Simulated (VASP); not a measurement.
SrCl2: single point with PBE

Crystal: SrCl2.

```
Sr Cl
1.0
     0.00000    3.49765    3.49765
     3.40356    0.00000    3.49765
     3.40356    3.49765    0.00000
Sr Cl
1 2
Direct
  0.00000 0.00000 0.00000
  0.25000 0.25000 0.25000
  0.75000 0.75000 0.75000
```

This cell differs from its parent crystal: uniaxial x strain -2.7%.

```json
{
 "Program": "VASP 6.6.1",
 "Task": "single point",
 "Functional": "PBE",
 "Potentials or basis": "VASP PAW PBE potentials, release 64 (Sr_sv, Cl)",
 "Cutoff": "520 eV",
 "k mesh": "6 × 6 × 6",
 "Occupations": "fermi-dirac, width 0.02 eV",
 "Spin": "no spin polarisation",
 "Dipole correction": "no",
 "Further INCAR settings": "ALGO = Normal; EDIFF = 1e-06; NBANDS = 19"
}
```

| Property | Result |
| --- | --- |
| Pressure | 1.9 GPa |
| Band gap on the k mesh | 5.27 eV (least direct gap 5.38 eV) |

Stress tensor (GPa, compression positive):
```
2.83 0.00 0.00
0.00 1.36 0.00
0.00 0.00 1.36
```

Levels at points of the mesh, in eV from the valence-band top:
| k point | band 8 | band 9 | band 10 | band 11 | band 12 | band 13 | band 14 | band 15 | band 16 | band 17 |
| --- | --- | --- | --- | --- | --- | --- | --- | --- | --- | --- |
| (0.00, 0.00, 0.00) | -2.28 | -2.28 | -0.53 | -0.53 | -0.32 | 5.27 | 5.88 | 6.09 | 8.91 | 8.91 |
| (0.50, 0.00, 0.00) | -1.72 | -1.64 | -1.47 | -1.20 | -1.18 | 6.58 | 6.63 | 7.45 | 7.77 | 8.57 |
| (0.50, 0.50, 0.00) | -2.10 | -1.98 | -0.63 | -0.39 | -0.17 | 5.37 | 6.90 | 7.54 | 7.86 | 7.93 |
| (0.00, 0.50, 0.50) | -2.04 | -2.04 | -0.58 | -0.58 | 0.00 | 5.38 | 7.11 | 7.52 | 8.04 | 8.04 |

It took 42 s on 1 thread of AMD EPYC 7R13, with other jobs on the host, peak memory 0.23 GiB.

Caveat: the cell differs from its parent crystal (uniaxial x strain -2.7%). A k mesh can miss the band edges.
